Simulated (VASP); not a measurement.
# HfHCl3 (R-3c) in VASP: single point with PBE

Aim: the single point of HfHCl3 with PBE.

Program: VASP 6.6.1. These are calculated values, not measurements. Logs are shortened: lines on timing, memory, paths and dates and some standing lists are left out, and cuts for length are marked.

## Step 1: The cell of the first run

The structure is trigonal, space group R-3c (No. 167). Conventional cell: a = 6.745 Å, b = 6.745 Å, c = 16.180 Å, α = 90.00°, β = 90.00°, γ = 120.00°. Within 3.3 Å of Hf (site symmetry -3) lie 6 Cl at 2.49 Å. H (site symmetry 32) has 9 Cl at 2.61 to 3.41 Å within 3.5 Å. Cl (site symmetry 2) has 2 Hf at 2.49 Å and 3 H at 2.61 to 3.41 Å and 10 Cl at 3.41 to 3.81 Å within 3.9 Å.

The cell was generated, and may not be a known phase.

## Step 2: Single point, PBE

Contents of INCAR:

```
SYSTEM = HfHCl3
PREC     = Accurate       ! precision mode
ENCUT    = 500            ! plane-wave cutoff, eV
EDIFF    = 1E-6           ! SCF threshold, eV
ISMEAR   = 0              ! smearing method
SIGMA    = 0.15           ! smearing width, eV
LREAL    = .False.        ! projectors in reciprocal space
LASPH    = .True.         ! aspherical terms in the spheres
NELM     = 120            ! most SCF steps
ALGO     = Normal         ! electronic algorithm
ISIF     = 2              ! what is computed and relaxed
LWAVE    = .False.        ! write WAVECAR
LCHARG   = .True.         ! write CHGCAR
GGA      = PE             ! functional
LELF     = .True.         ! ELF
LVHAR    = .True.       
NBANDS   = 43             ! bands
GGA_COMPAT= .False.
```

Contents of KPOINTS:

```
regular mesh
0
Gamma
  2 2 2
  0 0 0
```

Contents of POSCAR:

```
HfHCl3
1.0
    3.3727038246      1.9472314624      5.3934860434
   -3.3727038246      1.9472314624      5.3934860434
    0.0000000000     -3.8944629208      5.3934860448
Hf H Cl
2 2 6
Direct
    0.5000000000      0.5000000000      0.5000000000
    0.0000000000      0.0000000000      0.0000000000
    0.7500000000      0.7500000000      0.7500000000
    0.2500000000      0.2500000000      0.2500000000
    0.7500000000      0.3625904939      1.1374095061
    1.1374095061      0.7500000000      0.3625904939
    0.6374095061     -0.1374095061      0.2500000000
    0.2500000000      0.6374095061     -0.1374095061
   -0.1374095061      0.2500000000      0.6374095061
    0.3625904939      1.1374095061      0.7500000000
```

Potentials or basis: VASP PAW PBE potentials, release 64 (Hf_pv, H, Cl).

On the command line:

```bash
> cat potpaw_PBE.64/Hf_pv/POTCAR potpaw_PBE.64/H/POTCAR potpaw_PBE.64/Cl/POTCAR > POTCAR
> mpirun -np 1 vasp_std > vasp.out
```

OUTCAR:

```text
SYSTEM = HfHCl3
   PREC = Accurate
   ENCUT = 500
   EDIFF = 1E-6
   ISMEAR = 0
   LREAL = .False.
   LASPH = .True.
   NELM = 120
   ISIF = 2
   GGA = PE

 ion  position               nearest neighbor table
   1  0.500  0.500  0.500-   6 2.49   9 2.49   8 2.49   5 2.49   7 2.49  10 2.49
   2  0.000  0.000  0.000-   5 2.49   8 2.49   6 2.49   9 2.49   7 2.49  10 2.49
   3  0.750  0.750  0.750-
   4  0.250  0.250  0.250-
   5  0.750  0.363  0.137-   2 2.49   1 2.49
   6  0.137  0.750  0.363-   1 2.49   2 2.49
   7  0.637  0.863  0.250-   1 2.49   2 2.49
   8  0.250  0.637  0.863-   2 2.49   1 2.49
   9  0.863  0.250  0.637-   1 2.49   2 2.49
  10  0.363  0.137  0.750-   1 2.49   2 2.49

  LATTYP: Found a trigonal (rhomboedric) cell.
 ALAT       =     6.6525583919
 COS(alpha) =     0.4859456773

  Lattice vectors:

 A1 = (   3.3727038246,   1.9472314624,   5.3934860434)
 A2 = (  -3.3727038246,   1.9472314624,   5.3934860434)
 A3 = (   0.0000000000,  -3.8944629208,   5.3934860448)

Analysis of symmetry for initial positions (statically):
=====================================================================
 Subroutine PRICEL returns:
 Original cell was already a primitive cell.

 Routine SETGRP: Setting up the symmetry group for a
 trigonal (rhombohedral) supercell.

 Subroutine GETGRP returns: Found 12 space group operations
 (whereof  6 operations were pure point group operations)
 out of a pool of 12 trial point group operations.

The static configuration has the point symmetry S_6 .
 The point group associated with its full space group is D_3d.

Analysis of symmetry for dynamics (positions and initial velocities):
=====================================================================
 Subroutine PRICEL returns:
 Original cell was already a primitive cell.

 Routine SETGRP: Setting up the symmetry group for a
 trigonal (rhombohedral) supercell.

 Subroutine GETGRP returns: Found 12 space group operations
 (whereof  6 operations were pure point group operations)
 out of a pool of 12 trial point group operations.

The dynamic configuration has the point symmetry S_6 .
 The point group associated with its full space group is D_3d.

 Subroutine INISYM returns: Found 12 space group operations
 (whereof  6 operations are pure point group operations),
 and found     1 'primitive' translations

----------------------------------------------------------------------------------------

                                     Primitive cell

  volume of cell :     212.5282

  direct lattice vectors                    reciprocal lattice vectors
     3.372703825  1.947231462  5.393486043     0.148249009  0.085591605  0.061802947
    -3.372703825  1.947231462  5.393486043    -0.148249009  0.085591605  0.061802947
     0.000000000 -3.894462921  5.393486045     0.000000000 -0.171183211  0.061802947

  length of vectors
     6.652558392  6.652558392  6.652558392     0.181998066  0.181998066  0.181998066

  position of ions in fractional coordinates (direct lattice)
     0.500000000  0.500000000  0.500000000
     0.000000000  0.000000000  0.000000000
     0.750000000  0.750000000  0.750000000
     0.250000000  0.250000000  0.250000000
     0.750000000  0.362590494  0.137409506
     0.137409506  0.750000000  0.362590494
     0.637409506  0.862590494  0.250000000
     0.250000000  0.637409506  0.862590494
     0.862590494  0.250000000  0.637409506
     0.362590494  0.137409506  0.750000000

  ion indices of the primitive-cell ions
   primitive index   ion index
                 1           1
                 2           2
                 3           3
                 4           4
                 5           5
                 6           6
                 7           7
                 8           8
                 9           9
                10          10

----------------------------------------------------------------------------------------

 KPOINTS: regular mesh

Automatic generation of k-mesh.
 Grid dimensions read from file:
 generate k-points for:    2    2    2

 Generating k-lattice:

  Cartesian coordinates                     Fractional coordinates (reciprocal lattice)
     0.074124505  0.042795803  0.030901474     0.500000000  0.000000000  0.000000000
    -0.074124505  0.042795803  0.030901474     0.000000000  0.500000000  0.000000000
     0.000000000 -0.085591605  0.030901474     0.000000000  0.000000000  0.500000000

  Length of vectors
     0.090999033  0.090999033  0.090999033

  Shift w.r.t. Gamma in fractional coordinates (k-lattice)
     0.000000000  0.000000000  0.000000000

 Subroutine IBZKPT returns following result:
 ===========================================

 Found      4 irreducible k-points:

 Following reciprocal coordinates:
            Coordinates               Weight
  0.000000  0.000000  0.000000      1.000000
  0.500000  0.000000 -0.000000      3.000000
  0.500000  0.500000 -0.000000      3.000000
  0.500000  0.500000  0.500000      1.000000
   k-points           NKPTS =      4   k-points in BZ     NKDIM =      4   number of bands    NBANDS=     43
   number of dos      NEDOS =    301   number of ions     NIONS =     10
   total plane-waves  NPLWV = 125000
   dimension x,y,z NGX =    50 NGY =   50 NGZ =   50
   dimension x,y,z NGXF=   100 NGYF=  100 NGZF=  100
   ions per type =               2   2   6
   NGX,Y,Z   is equivalent  to a cutoff of  12.49, 12.49, 12.49 a.u.
   NGXF,Y,Z  is equivalent  to a cutoff of  24.99, 24.99, 24.99 a.u.
 SYSTEM =  HfHCl3
   PREC   = accura    normal or accurate (medium, high low for compatibility)
   ISTART =      0    job   : 0-new  1-cont  2-samecut
   ICHARG =      2    charge: 1-file 2-atom 10-const
   ISPIN  =      1    spin polarized calculation?
   LNONCOLLINEAR =      F non collinear calculations
   LSORBIT =      F    spin-orbit coupling
   LASPH  =      T    aspherical Exc in radial PAW
   ENCUT  =  500.0 eV  36.75 Ry    6.06 a.u.  12.13 12.13 12.13*2*pi/ulx,y,z
   NELM   =    120;   NELMIN=  2; NELMDL= -5     # of ELM steps
   EDIFF  = 0.1E-05   stopping-criterion for ELM
   LREAL  =      F    real-space projection
   EDIFFG = 0.1E-04   stopping-criterion for IOM
   NSW    =      0    number of steps for IOM
   IBRION =     -1    ionic relax: 0-MD 1-quasi-New 2-CG
   NFREE  =      0    steps in history (QN), initial steepest desc. (CG)
   ISIF   =      2    stress and relaxation
   ISYM   =      2    0-nonsym 1-usesym 2-fastsym
   POTIM  = 0.5000    time-step for ionic-motion
   TEBEG  =    0.0;   TEEND  =   0.0 temperature during run
   PSTRESS=    0.0 pullay stress
   NELECT =      64.0000    total number of electrons
   NUPDOWN=      -1.0000    fix difference up-down
   EMIN   =  10.00;   EMAX   =-10.00  energy-range for DOS
   EFERMI =   0.00;   METHOD = LEGACY
   ISMEAR =     0;   SIGMA  =   0.15  broadening in eV -4-tet -1-fermi 0-gaus
   EFERMI_NEDOS =   21; number of points for ismear=-14 and -15
   IALGO  =     38    algorithm
   IMIX   =      4    mixing-type and parameters
     AMIX     =   0.40;   BMIX     =  1.00
     AMIX_MAG =   1.60;   BMIX_MAG =  1.00
  volume/ion in A,a.u.               =      21.25       143.42
  Fermi-wavevector in a.u.,A,eV,Ry     =   1.097310  2.073615 16.382625  1.204089
  Thomas-Fermi vector in A             =   2.233668
   LORBIT       =      0    0 simple, 1 ext, 2 COOP (PROOUT), +10 PAW based schemes
   GGA     = PE    functional components
   LHFCALC =     F    Hartree Fock is set to
   AEXX    =    0.0000 exact exchange contribution
   IVDW    =     0    specifies the selected vdW correction
   LEPSILON=     F    determine dielectric tensor
   LRPA    =     F    only Hartree local field effects (RPA)
 non-spin polarized calculation
 Gauss-broadening in eV      SIGMA  =   0.15
  energy-cutoff  :      500.00
  volume of cell :      212.53
 maximum number of plane-waves:      5425
 NGX is ok and might be reduce to    50
   NGX = 25   NGY = 25   NGZ = 25

 number of electron      63.9999997 magnetization

 Free energy of the ion-electron system (eV)
  ---------------------------------------------------
  ext. energy  EPLUGINS =         0.00000000
  ---------------------------------------------------
  free energy    TOTEN  =       -44.76492245 eV

  energy without entropy =      -44.67271530  energy(sigma->0) =      -44.71881887

 E-fermi :   3.2270     XC(G=0):  -8.8659

 val. band max:        3.1980698027   @ k =   0.5000   0.5000   0.5000
 cond. band min:       3.3504588077   @ k =   0.5000   0.5000  -0.0000
 fundamental gap:      0.1523890050
 Fermi energy:         3.2269550229

 k-point     1 :       0.0000    0.0000    0.0000
  band No.  band energies     occupation
      1     -29.4783      2.00000
      2     -29.4609      2.00000
      3     -29.4596      2.00000
      4     -29.4596      2.00000
      5     -29.4401      2.00000
      6     -29.4401      2.00000
[... 35 lines left out ...]
     42       8.1997      0.00000
     43       9.2292      0.00000

 k-point     2 :       0.5000    0.0000   -0.0000
  band No.  band energies     occupation
      1     -29.4696      2.00000
      2     -29.4696      2.00000
      3     -29.4500      2.00000
      4     -29.4500      2.00000
      5     -29.4499      2.00000
      6     -29.4499      2.00000
[... 35 lines left out ...]
     42       6.7471      0.00000
     43       7.9750      0.00000

 k-point     3 :       0.5000    0.5000   -0.0000
  band No.  band energies     occupation
      1     -29.4755      2.00000
      2     -29.4717      2.00000
      3     -29.4603      2.00000
      4     -29.4489      2.00000
      5     -29.4430      2.00000
      6     -29.4395      2.00000
[... 35 lines left out ...]
     42       8.7908      0.00000
     43       8.9908      0.00000

 k-point     4 :       0.5000    0.5000    0.5000
  band No.  band energies     occupation
      1     -29.4697      2.00000
      2     -29.4697      2.00000
      3     -29.4499      2.00000
      4     -29.4499      2.00000
      5     -29.4499      2.00000
      6     -29.4499      2.00000
[... 35 lines left out ...]
     42       6.6177      0.00000
     43       8.4053      0.00000

------------------------ aborting loop because EDIFF is reached ----------------------------------------

  FORCE on cell =-STRESS in cart. coord.  units (eV):
  Direction    XX          YY          ZZ          XY          YZ          ZX
  --------------------------------------------------------------------------------------
  -------------------------------------------------------------------------------------
  Total       -0.5686401     -0.5686401     -0.3324679      0.0000000      0.0000000      0.0000000
  in kB       -4.2867830     -4.2867830     -2.5063613      0.0000000      0.0000000      0.0000000
  external PRESSURE =      -3.6933091 kB  Pullay stress =       0.0000000 kB

 VOLUME and BASIS-vectors are now :
 -----------------------------------------------------------------------------
  energy-cutoff  :      500.00
  volume of cell :      212.53
      direct lattice vectors                 reciprocal lattice vectors
     3.372703825  1.947231462  5.393486043     0.148249009  0.085591605  0.061802947
    -3.372703825  1.947231462  5.393486043    -0.148249009  0.085591605  0.061802947
     0.000000000 -3.894462921  5.393486045     0.000000000 -0.171183211  0.061802947

 POSITION                                       TOTAL-FORCE (eV/Angst)
 -----------------------------------------------------------------------------------
      0.00000      0.00000      8.09023        -0.000000      0.000000     -0.000000
      0.00000      0.00000      0.00000        -0.000000      0.000000     -0.000000
      0.00000      0.00000     12.13534        -0.000000      0.000000     -0.000000
      0.00000      0.00000      4.04511         0.000000      0.000000     -0.000000
      1.30662      1.63133      6.74186         0.013363     -0.023145      0.000000
     -2.06609      0.31590      6.74186         0.013363      0.023145     -0.000000
     -0.75947      1.94723      9.43860         0.026726     -0.000000     -0.000000
     -1.30662     -1.63133      9.43860        -0.013363      0.023145     -0.000000
      2.06609     -0.31590      9.43860        -0.013363     -0.023145      0.000000
      0.75947     -1.94723      6.74186        -0.026726     -0.000000      0.000000
 -----------------------------------------------------------------------------------
    total drift:                               -0.000000      0.000000     -0.000000

  FREE ENERGIE OF THE ION-ELECTRON SYSTEM (eV)
  ---------------------------------------------------
  free  energy   TOTEN  =       -44.7649224460 eV

  energy  without entropy=      -44.6727152965  energy(sigma->0) =      -44.71881887
```

Run time: 81 s. Hardware: 1 thread of Intel Xeon (Emerald Rapids), shared host; peak memory 0.35 GiB.

What came out:

```
Free energy            : -44.7649 eV
Pressure               : -0.4 GPa
Largest force          : 0.027 eV/Å
Band gap on the k mesh : zero (bands 32 and 33 overlap by 0.04 eV)
```

Forces on the atoms (eV/Å):
```
Hf   0.000  0.000  0.000
Hf   0.000  0.000  0.000
H    0.000  0.000  0.000
H    0.000  0.000  0.000
Cl   0.013 -0.023  0.000
Cl   0.013  0.023  0.000
Cl   0.027  0.000  0.000
Cl  -0.013  0.023  0.000
Cl  -0.013 -0.023  0.000
Cl  -0.027  0.000  0.000
```

Caveat: the k points lie up to 0.57 Å⁻¹ apart; spin-orbit coupling is left out, which moves the levels of the heavy elements.

The gap in the log of VASP goes by the Fermi energy; the results here count the filled bands.